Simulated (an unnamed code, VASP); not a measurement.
## Li2CaO2 in VASP and in the unnamed code

```
Li Ca O
1.0
     3.35970    0.00000    0.00000
    -1.67985    2.90959    0.00000
     0.00000    0.00000    5.47177
Li Ca O
2 1 2
Direct
  0.33333 0.66667 0.88395
  0.66667 0.33333 0.11605
  0.00000 0.00000 0.50000
  0.33333 0.66667 0.24373
  0.66667 0.33333 0.75627
```

Alike in both runs: functional PBE; k mesh 12 × 12 × 4; occupations gaussian, width 0.02 eV; no spin polarisation.

The unnamed code relaxed the structure, and its values are those at the end. VASP's run is a single point on that final structure, the one shown.

|  | VASP | unnamed code |
| --- | --- | --- |
| version | VASP 6.6.1 | unnamed code |
| potentials or method | VASP PAW PBE potentials, release 64 (Li_sv, Ca_sv, O) | scalar-relativistic, plane waves, PAW |
| plane-wave cutoff (eV) | 520 | 420 |
| valence electrons in the cell | 28 | 28 |

The unnamed code gave:

- gap on the k mesh at the Fermi level (eV): 4.67
- least direct gap on the mesh (eV): 4.87
- rms of the force components (eV/Å): 0.002

Task: What did VASP give for the same quantities?

Result: gap on the k mesh at the Fermi level (eV): 4.65; least direct gap on the mesh (eV): 4.86; rms of the force components (eV/Å): 0.011.

With one functional, cell and mesh, what is left measures potentials, basis and numerics.

Noted on VASP's run: the cutoff is under 1.25 times that of the potentials, so the pressure is a little rough.

Time and hardware:

- unnamed code: 7.2 s of wall time on 1 thread of an Arm Neoverse V2, started by `dft run input.yaml --threads 1 --pin off --max-ram 2048MiB --backend cpu --events-out ev --progress --plain --runs-dir out`.

Each run was timed once on a shared host, so it is rough. The unnamed code's time covers its whole relaxation, of 2 steps. The unnamed code was a development build.
